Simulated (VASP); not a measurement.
**Ta4O: relaxation of cell and atoms with PBE**

Ta4O:

```
Ta O
1.0
     5.67956    0.00000    0.00000
    -2.83978    4.91864    0.00000
     0.00000    0.00000    3.82068
Ta O
4 1
Direct
  0.50000 0.00000 0.50000
  0.00000 0.50000 0.50000
  0.50000 0.50000 0.50000
  0.00000 0.00000 0.50000
  0.00000 0.00000 0.00000
```

The cell was generated, and may not be a known phase.

```
Program                : VASP 6.6.1
Task                   : relaxation of cell and atoms
Functional             : PBE
Potentials or basis    : VASP PAW PBE potentials, release 64 (Ta_pv, O)
Cutoff                 : 600 eV
k mesh                 : 12 × 12 × 10
Occupations            : gaussian, width 0.1 eV
Spin                   : no spin polarisation
Dipole correction      : no
Further INCAR settings : ALGO = Normal; EDIFF = 1e-06; IBRION = 2; EDIFFG = -0.01; NSW = 100; ISIF = 3
```

```yaml
Relaxed_volume: 21.22 Å³/atom
Relaxed_cell: a = 5.652 Å, b = 5.652 Å, c = 3.835 Å, α = 90.00°, β = 90.00°, γ = 120.00°
Space_group_after_relaxing_to_0.1_Å: P6/mmm (No. 191)
Energy_gained_by_relaxing: 0.9 meV/atom
Ionic_steps: 5
Pressure_after_relaxing: 0.0 GPa
Band_gap_on_the_k_mesh: zero (bands 25 and 26 overlap by 1.51 eV)
```

Step by step:
| step | energy change (eV) | largest force (eV/Å) | pressure (GPa) | volume (Å³) |
| --- | --- | --- | --- | --- |
| 1 | 0.0000 | 0.0000 | -0.69 | 106.73 |
| 2 | -0.0020 | 0.0000 | 0.98 | 105.33 |
| 3 | -0.0043 | 0.0000 | 0.27 | 105.91 |
| 4 | -0.0044 | 0.0000 | -0.21 | 106.27 |
| 5 | -0.0046 | 0.0000 | 0.02 | 106.10 |

Final structure:
```
CELL_PARAMETERS angstrom
5.65229 0.00000 0.00000
-2.82615 4.89503 0.00000
0.00000 0.00000 3.83484
ATOMIC_POSITIONS crystal
Ta 0.50000 0.00000 0.50000
Ta 0.00000 0.50000 0.50000
Ta 0.50000 0.50000 0.50000
Ta 0.00000 0.00000 0.50000
O 0.00000 0.00000 0.00000
```

Levels at points of the mesh, in eV from the Fermi level:
```tsv
k point	band 21	band 22	band 23	band 24	band 25	band 26	band 27	band 28	band 29	band 30
(0.00, 0.00, 0.00)	-1.86	-1.18	-1.18	-1.06	0.07	0.07	0.80	0.80	1.73	3.26
(0.50, 0.00, 0.00)	-1.44	-0.71	-0.64	-0.48	-0.38	-0.32	0.00	0.12	0.45	0.49
(0.00, 0.00, 0.50)	-2.47	-0.67	-0.11	-0.11	0.86	0.86	2.12	2.78	3.29	3.29
(0.50, 0.00, 0.50)	-1.18	-1.08	-0.73	-0.36	-0.27	-0.21	-0.13	0.67	0.81	2.44
```

It took 16 min on 1 thread of AMD EPYC 9R45 96-Core Processor (Zen 5), with other jobs on the host, peak memory 0.49 GiB.

Caveat: spin-orbit coupling is left out, which moves the levels of the heavy elements.
